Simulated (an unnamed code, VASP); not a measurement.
**ZnSe in VASP and in the unnamed code**

```
Zn Se
1.0
     4.10770    0.00000    0.00000
     0.00000    4.10770    0.00000
     0.00000    0.00000    6.07035
Zn Se
2 2
Direct
  0.00000 0.00000 0.00000
  0.50000 0.50000 0.00000
  0.00000 0.50000 0.24628
  0.50000 0.00000 0.75372
```

Alike in both runs: task relaxation of cell and atoms; functional BLYP; dispersion D3(BJ); k mesh 6 × 6 × 4; no spin polarisation.

|  | VASP | unnamed code |
| --- | --- | --- |
| version | VASP 6.6.1 | unnamed code |
| potentials or method | VASP PAW PBE potentials, release 64 (Zn, Se), cutoff 600 eV | plane waves, PAW |
| occupations | gaussian, width 0.01 eV | fixed |
| valence electrons in the cell | 36 | 56 |

VASP gave:

| Quantity | Value |
| --- | --- |
| relaxed volume (Å³/atom) | 21.16 |
| relaxed length of the cell vector where the two differ most in proportion (Å) | 4.972 |

Q: What did the unnamed code give for the same quantities?

A: Relaxed volume (Å³/atom): 21.07; relaxed length of the cell vector where the two differ most in proportion (Å): 4.947.

VASP's potentials were made for PBE, not for BLYP. VASP's potentials hold 36 valence electrons a cell and the unnamed code's 56, so a difference there can come from the potentials and not from the codes.

Noted on VASP's run: the volume moved by over 15 %.
